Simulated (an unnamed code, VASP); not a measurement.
Y2Si2F in VASP and in the unnamed code

```
Y Si F
1.0
     3.65857    0.00000    0.00000
     0.00000    3.65857    0.00000
     0.00000    0.00000    7.86887
Y Si F
2 2 1
Direct
  0.50000 0.50000 0.22975
  0.50000 0.50000 0.77025
  0.00000 0.50000 0.50000
  0.50000 0.00000 0.50000
  0.00000 0.00000 0.00000
```

Change from the starting cell: species swapped into the CeMg2Si2 type (P4/mmm, No. 123).

Alike in both runs: functional PBE; k mesh 6 × 6 × 2; occupations gaussian, width 0.1 eV; no spin polarisation.

The unnamed code relaxed the structure, and its values are those at the end. VASP's run is a single point on that final structure, the one shown.

|  | VASP | unnamed code |
| --- | --- | --- |
| version | VASP 6.6.1 | unnamed code |
| potentials or method | VASP PAW PBE potentials, release 64 (Y_sv, Si, F) | scalar-relativistic, plane waves, PAW |
| plane-wave cutoff (eV) | 520 | 420 |
| valence electrons in the cell | 37 | 37 |

```tsv
	VASP	unnamed code	unnamed code less VASP
gap on the k mesh at the Fermi level (eV)	none	none	-
pressure (GPa)	-0.2	-0.1	+0.12
rms of the force components (eV/Å)	0.005	0.005	+0.0001
```

A gap of «none» marks a metal or a gap that the smearing closes.

The k mesh is coarse, so the values compare programs but aren't converged.

Time and hardware:

|  | VASP | unnamed code |
| --- | --- | --- |
| wall time | not given | 5.8 s |
| run on | 1 core | 1 thread |
| processor | AMD EPYC 7R13 (Zen 3) | AMD EPYC 9R45 (Zen 5) |
| launch command | `mpirun -np 1 vasp_std > vasp.out` | `dft run input.yaml --threads 1 --pin off --max-ram 2560MiB --backend cpu --events-out ev --progress --plain --runs-dir out` |

Each run was timed once on a shared host, so it is rough. The unnamed code's time covers its whole relaxation, of 4 steps. The unnamed code was a development build.
